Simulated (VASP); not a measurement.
# Ir (Im-3m) in VASP: notebook

Runs on Ir. Level: PBE. Tasks: electric field gradients.

Program: VASP 6.6.1. These are calculated values, not measurements. Logs are shortened: lines on timing, memory, paths and dates and some standing lists are left out, and cuts for length are marked.

**1. The cell of the first run**

It takes space group Im-3m (No. 229, cubic). The conventional cell has a = 3.048 Å, b = 3.048 Å, c = 3.048 Å, α = 90.00°, β = 90.00°, γ = 90.00°. Ir (site symmetry m-3m) has 14 Ir at 2.64 to 3.05 Å within 3.5 Å.

This isn't the form of Ir at room conditions, which is fcc.

**2. Electric field gradients, PBE (14.16 Å³/atom)**

INCAR

```
SYSTEM = Ir
PREC = Accurate ; ENCUT = 520
EDIFF = 1E-8 ; ISMEAR = -1
SIGMA = 0.08 ; LREAL = .False.
LASPH = .True. ; NELM = 100
ALGO = Normal ; ISIF = 2
LWAVE = .False. ; LCHARG = .False.
GGA = PE ; LEFG = .True.
NBANDS = 10
```

KPOINTS

```
regular mesh
0
Gamma
  19 19 19
  0 0 0
```

POSCAR

```
Ir
1.0
   -1.5240431802      1.5240431802      1.5240431802
    1.5240431802     -1.5240431802      1.5240431802
    1.5240431802      1.5240431802     -1.5240431802
Ir
1
Direct
    0.0000000000      0.0000000000      0.0000000000
```

Potentials or basis: VASP PAW PBE potentials, release 64 (Ir).

The run is started by

```bash
> cat potpaw_PBE.64/Ir/POTCAR > POTCAR
> mpirun -np 1 vasp_std > vasp.out
```

OUTCAR:

```text
SYSTEM = Ir
   PREC = Accurate
   ENCUT = 520
   EDIFF = 1E-8
   ISMEAR = -1
   LREAL = .False.
   LASPH = .True.
   NELM = 100
   ISIF = 2
   GGA = PE

 ion  position               nearest neighbor table
   1  0.000  0.000  0.000-

  LATTYP: Found a body centered cubic cell.
 ALAT       =     3.0480863604

  Lattice vectors:

 A1 = (  -1.5240431802,   1.5240431802,   1.5240431802)
 A2 = (   1.5240431802,  -1.5240431802,   1.5240431802)
 A3 = (   1.5240431802,   1.5240431802,  -1.5240431802)

Analysis of symmetry for initial positions (statically):
=====================================================================
 Subroutine PRICEL returns:
 Original cell was already a primitive cell.

 Routine SETGRP: Setting up the symmetry group for a
 body centered cubic supercell.

 Subroutine GETGRP returns: Found 48 space group operations
 (whereof 48 operations were pure point group operations)
 out of a pool of 48 trial point group operations.

The static configuration has the point symmetry O_h .

Analysis of symmetry for dynamics (positions and initial velocities):
=====================================================================
 Subroutine PRICEL returns:
 Original cell was already a primitive cell.

 Routine SETGRP: Setting up the symmetry group for a
 body centered cubic supercell.

 Subroutine GETGRP returns: Found 48 space group operations
 (whereof 48 operations were pure point group operations)
 out of a pool of 48 trial point group operations.

The dynamic configuration has the point symmetry O_h .

 Subroutine INISYM returns: Found 48 space group operations
 (whereof 48 operations are pure point group operations),
 and found     1 'primitive' translations

----------------------------------------------------------------------------------------

                                     Primitive cell

  volume of cell :      14.1596

  direct lattice vectors                    reciprocal lattice vectors
    -1.524043180  1.524043180  1.524043180     0.000000000  0.328074694  0.328074694
     1.524043180 -1.524043180  1.524043180     0.328074694  0.000000000  0.328074694
     1.524043180  1.524043180 -1.524043180     0.328074694  0.328074694  0.000000000

  length of vectors
     2.639720221  2.639720221  2.639720221     0.463967682  0.463967682  0.463967682

[... 121 lines left out ...]
  free energy    TOTEN  =        -8.18130246 eV

  energy without entropy =       -8.13302137  energy(sigma->0) =       -8.15716192

 E-fermi :  10.1363     XC(G=0): -13.9642

 val. band max:       10.1340553062   @ k =   0.3158   0.1053   0.0000
 cond. band min:      10.1382909809   @ k =   0.3158   0.2632   0.1053
 fundamental gap:      0.0042356748
 Fermi energy:        10.1363004569

 k-point     1 :       0.0000    0.0000    0.0000
  band No.  band energies     occupation
      1      -0.7101      2.00000
      2       6.4184      2.00000
      3       6.4184      2.00000
      4       6.4184      2.00000
      5       9.5734      1.99824
      6       9.5734      1.99824
      7      27.1013      0.00000
      8      27.1013      0.00000
      9      27.1013      0.00000
     10      38.3582      0.00000
[... 287 lines left out ...]
 k-point    24 :       0.3158    0.1053    0.0000
  band No.  band energies     occupation
      1       2.7983      2.00000
      2       4.8636      2.00000
      3       7.0065      2.00000
      4       9.2222      1.99998
      5      10.1341      1.01403
      6      11.9086      0.00000
      7      21.3893      0.00000
      8      24.6217      0.00000
      9      28.2855      0.00000
     10      33.5609      0.00000

 [... further k-points ...]

------------------------ aborting loop because EDIFF is reached ----------------------------------------

  FORCE on cell =-STRESS in cart. coord.  units (eV):
  Direction    XX          YY          ZZ          XY          YZ          ZX
  --------------------------------------------------------------------------------------
  -------------------------------------------------------------------------------------
  Total        2.0053295      2.0053295      2.0053295      0.0000000      0.0000000      0.0000000
  in kB      226.9052329    226.9052329    226.9052329      0.0000000      0.0000000      0.0000000
  external PRESSURE =     226.9052329 kB  Pullay stress =       0.0000000 kB

 VOLUME and BASIS-vectors are now :
 -----------------------------------------------------------------------------
  energy-cutoff  :      520.00
  volume of cell :       14.16
      direct lattice vectors                 reciprocal lattice vectors
    -1.524043180  1.524043180  1.524043180     0.000000000  0.328074694  0.328074694
     1.524043180 -1.524043180  1.524043180     0.328074694  0.000000000  0.328074694
     1.524043180  1.524043180 -1.524043180     0.328074694  0.328074694  0.000000000

 POSITION                                       TOTAL-FORCE (eV/Angst)
 -----------------------------------------------------------------------------------
      0.00000      0.00000      0.00000         0.000000      0.000000     -0.000000
 -----------------------------------------------------------------------------------
    total drift:                                0.000000     -0.000000      0.000000

  FREE ENERGIE OF THE ION-ELECTRON SYSTEM (eV)
  ---------------------------------------------------
  free  energy   TOTEN  =        -8.1813024620 eV

  energy  without entropy=       -8.1330213704  energy(sigma->0) =       -8.15716192

 Electric field gradients (V/A^2)
---------------------------------------------------------------------
 ion       V_xx      V_yy      V_zz      V_xy      V_xz      V_yz
---------------------------------------------------------------------
   1       0.000    -0.000     0.000     0.000     0.000     0.000
---------------------------------------------------------------------

 Electric field gradients after diagonalization (V/A^2)
 (convention: |V_zz| > |V_xx| > |V_yy|)
----------------------------------------------------------------------
 ion       V_xx      V_yy      V_zz     asymmetry (V_yy - V_xx)/ V_zz
----------------------------------------------------------------------
   1      -0.000    -0.000     0.000       0.000
----------------------------------------------------------------------

           NMR quadrupolar parameters

 Cq : quadrupolar parameter    Cq=e*Q*V_zz/h
 eta: asymmetry parameters     (V_yy - V_xx)/ V_zz
 Q  : nuclear electric quadrupole moment in mb (millibarn)
----------------------------------------------------------------------
 ion       Cq(MHz)       eta       Q (mb)
----------------------------------------------------------------------
   1       0.000       0.000       1.000
----------------------------------------------------------------------
```

It took 40 s on 1 thread of Intel Xeon 8259CL, shared host; peak memory 0.15 GiB.

Results:

| Item | Value |
| --- | --- |
| Free energy | -8.1813 eV |
| Pressure | 22.7 GPa |
| Band gap on the k mesh | zero (an odd number of electrons rules out a gap without spin polarisation) |
| Largest electric field gradient by atom | zero within the noise of the run |

Caveat: the cell stands under pressure; spin-orbit coupling is left out, which moves the levels of the heavy elements.

**3. Electric field gradients, PBE (14.60 Å³/atom)**

This run uses another cell than the first one, of 14.60 Å³/atom.

INCAR

```
ALGO = Normal ; EDIFF = 1E-8
ENCUT = 520 ; GGA = PE
ISIF = 2 ; ISMEAR = -1
LASPH = T ; LCHARG = F
LEFG = T ; LREAL = F
LWAVE = F ; NBANDS = 10
NELM = 60 ; PREC = Accurate
SIGMA = 0.08
```

KPOINTS

```
k-points
0
Gamma
  19 19 19
```

POSCAR

```
Ir
1.0
   -1.5398139508      1.5398139508      1.5398139508
    1.5398139508     -1.5398139508      1.5398139508
    1.5398139508      1.5398139508     -1.5398139508
Ir
1
Direct
    0.0000000000      0.0000000000      0.0000000000
```

Potentials or basis: VASP PAW PBE potentials, release 64 (Ir).

The run is started by

```bash
> cat potpaw_PBE.64/Ir/POTCAR > POTCAR
> mpirun -np 1 vasp_std > vasp.out
```

OUTCAR:

```text
EDIFF = 1E-8
   ENCUT = 520
   GGA = PE
   ISIF = 2
   ISMEAR = -1
   LASPH = T
   LREAL = F
   NELM = 60
   PREC = Accurate

 ion  position               nearest neighbor table
   1  0.000  0.000  0.000-

  LATTYP: Found a body centered cubic cell.
 ALAT       =     3.0796279016

  Lattice vectors:

 A1 = (  -1.5398139508,   1.5398139508,   1.5398139508)
[... 517 lines left out ...]
 -----------------------------------------------------------------------------------
    total drift:                                0.000000     -0.000000      0.000000

  FREE ENERGIE OF THE ION-ELECTRON SYSTEM (eV)
  ---------------------------------------------------
  free  energy   TOTEN  =        -8.2272248426 eV

  energy  without entropy=       -8.1769563506  energy(sigma->0) =       -8.20209060

 Electric field gradients (V/A^2)
---------------------------------------------------------------------
 ion       V_xx      V_yy      V_zz      V_xy      V_xz      V_yz
---------------------------------------------------------------------
   1      -0.000    -0.000     0.000     0.000     0.000     0.000
---------------------------------------------------------------------

 Electric field gradients after diagonalization (V/A^2)
 (convention: |V_zz| > |V_xx| > |V_yy|)
----------------------------------------------------------------------
 ion       V_xx      V_yy      V_zz     asymmetry (V_yy - V_xx)/ V_zz
----------------------------------------------------------------------
   1      -0.000    -0.000     0.000       0.000
----------------------------------------------------------------------

           NMR quadrupolar parameters

 Cq : quadrupolar parameter    Cq=e*Q*V_zz/h
 eta: asymmetry parameters     (V_yy - V_xx)/ V_zz
 Q  : nuclear electric quadrupole moment in mb (millibarn)
----------------------------------------------------------------------
 ion       Cq(MHz)       eta       Q (mb)
----------------------------------------------------------------------
   1       0.000       0.000       1.000
----------------------------------------------------------------------
```

OSZICAR:

```text
N       E                     dE             d eps       ncg     rms          rms(c)
DAV:   1     0.477761400133E+02    0.47776E+02   -0.43995E+03  4440   0.816E+02
DAV:   2    -0.773794627601E+01   -0.55514E+02   -0.53166E+02  4520   0.195E+02
DAV:   3    -0.867528734599E+01   -0.93734E+00   -0.93198E+00  5144   0.304E+01
DAV:   4    -0.868427220109E+01   -0.89849E-02   -0.89825E-02  5022   0.277E+00
DAV:   5    -0.868445699610E+01   -0.18480E-03   -0.18479E-03  5084   0.385E-01    0.149E+01
DAV:   6    -0.830345957583E+01    0.38100E+00   -0.67831E-01  4914   0.993E+00    0.675E+00
DAV:   7    -0.823222245948E+01    0.71237E-01   -0.23182E-01  5072   0.529E+00    0.174E+00
DAV:   8    -0.822897741363E+01    0.32450E-02   -0.10878E-02  4866   0.151E+00    0.110E+00
DAV:   9    -0.822721681789E+01    0.17606E-02   -0.98237E-04  4826   0.458E-01    0.187E-02
DAV:  10    -0.822722294449E+01   -0.61266E-05   -0.47955E-06  5118   0.182E-02    0.111E-02
DAV:  11    -0.822722493719E+01   -0.19927E-05   -0.85129E-07  4924   0.101E-02    0.196E-04
DAV:  12    -0.822722489816E+01    0.39037E-07   -0.70340E-09  4550   0.779E-04    0.213E-04
DAV:  13    -0.822722483969E+01    0.58464E-07   -0.17187E-09  2646   0.341E-04    0.180E-05
DAV:  14    -0.822722484263E+01   -0.29397E-08   -0.41481E-11  2476   0.633E-05
   1 F= -.82272248E+01 E0= -.82020906E+01  d E =-.502685E-01
```

Run time: 44 s. Hardware: 1 thread of Intel Xeon 8259CL, shared host; peak memory 0.16 GiB.

Results:

```yaml
Free_energy: -8.2272 eV
Pressure: 10.7 GPa
Band_gap_on_the_k_mesh: zero (an odd number of electrons rules out a gap without spin polarisation)
Largest_electric_field_gradient_by_atom: zero within the noise of the run
```

Caveat: the cell stands under pressure; spin-orbit coupling is left out, which moves the levels of the heavy elements.

[end of part 1 of 2]
